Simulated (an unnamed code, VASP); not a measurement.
**CaO: VASP beside the unnamed code**

File INCAR:

```
  PREC = Accurate
  ENCUT = 600
  EDIFF = 1E-6
  ISMEAR = -1
  SIGMA = 0.05
  LREAL = False
  LASPH = True
  NELM = 120
  ALGO = Normal
  ISIF = 2
  LWAVE = False
  LCHARG = False
  GGA = PS
  NBANDS = 15
  GGA_COMPAT = False
```

File KPOINTS:

```
Automatic mesh
0
Gamma
  8 8 8
```

Contents of POSCAR:

```
CaO
1.0
   -0.0120177785      2.4035556960      2.4035556960
    2.4035556960     -0.0120177785      2.4035556960
    2.3915379175      2.3915379175      0.0000000000
Ca O
1 1
Direct
    0.0000000000      0.0000000000      0.0000000000
    0.5000000000      0.5000000000      0.5000000000
```

Contents of input.yaml:

```yaml
crystal:
  lattice:
    - [-0.0120177785, 2.403555696, 2.403555696]
    - [2.403555696, -0.0120177785, 2.403555696]
    - [2.3915379175, 2.3915379175, 0.0]
  atoms:
    - { symbol: Ca, position: [0.0, 0.0, 0.0] }
    - { symbol: O, position: [0.5, 0.5, 0.5] }
hamiltonian:
  xc: pbesol
  pseudopotentials: { kind: paw }
kpoints:
  mp_grid: { grid: [8, 8, 8] }
  band_path:
    path:
      - [[0.0, 0.0, 0.0], [-0.373753125, -0.373753125, -0.74750625], [-0.4975, -0.25000625, -0.74750625], [-0.5, 0.0, -0.5], [-0.25, 0.25, -0.5], [0.0, 0.0, -0.5], [0.373753125, 0.373753125, -0.25249375], [0.5, 0.5, 0.0], [0.0, 0.0, 0.0], [-0.376253125, 0.376253125, 0.0], [0.0, 0.5, 0.0], [-0.25, 0.25, -0.5]]
      - [[-0.5025, 0.25000625, -0.25249375], [-0.376253125, 0.376253125, 0.0]]
      - [[0.376253125, 0.623746875, 0.0], [0.5, 0.5, 0.0]]
    npoints: 14
scf:
  occupations: { method: fermi_dirac, width: 0.05 }
  n_extra_bands: 6
output:
  forces: true
  stress: true
  eigenvalues: true
  fatbands: false
```

Alike in both runs: functional PBEsol; k mesh 8 × 8 × 8; occupations fermi-dirac, width 0.05 eV; no spin polarisation.

```csv
,VASP,unnamed code
version,VASP 6.6.1,unnamed code
potentials or method,"VASP PAW PBE potentials, release 64 (Ca_sv, O)",unnamed-code PAW
plane-wave cutoff (eV),600,420
valence electrons in the cell,16,16
task,single point,band structure
```

```tsv
	VASP	unnamed code	unnamed code less VASP
gap on the k mesh at the Fermi level (eV)	3.52	3.54	+0.021
least direct gap on the mesh (eV)	3.89	3.91	+0.019
pressure (GPa)	-2.3	-2.7	-0.48
traceless stress, the component that is largest in VASP (GPa)	0.76	0.77	+0.006
```

VASP's potentials were made for PBE, not for PBEsol.

How long it took:

- unnamed code: 2.7 s of wall time on 1 thread of an Intel Xeon at 2.3 GHz, started by `dft run input.yaml --threads 1 --pin off --max-ram 3584MiB --backend cpu --events-out ev --progress --plain --runs-dir out`.

Each time is that of a single run on a shared host, so it is rough. A time includes anything else that the run computed. The unnamed code was a development build.
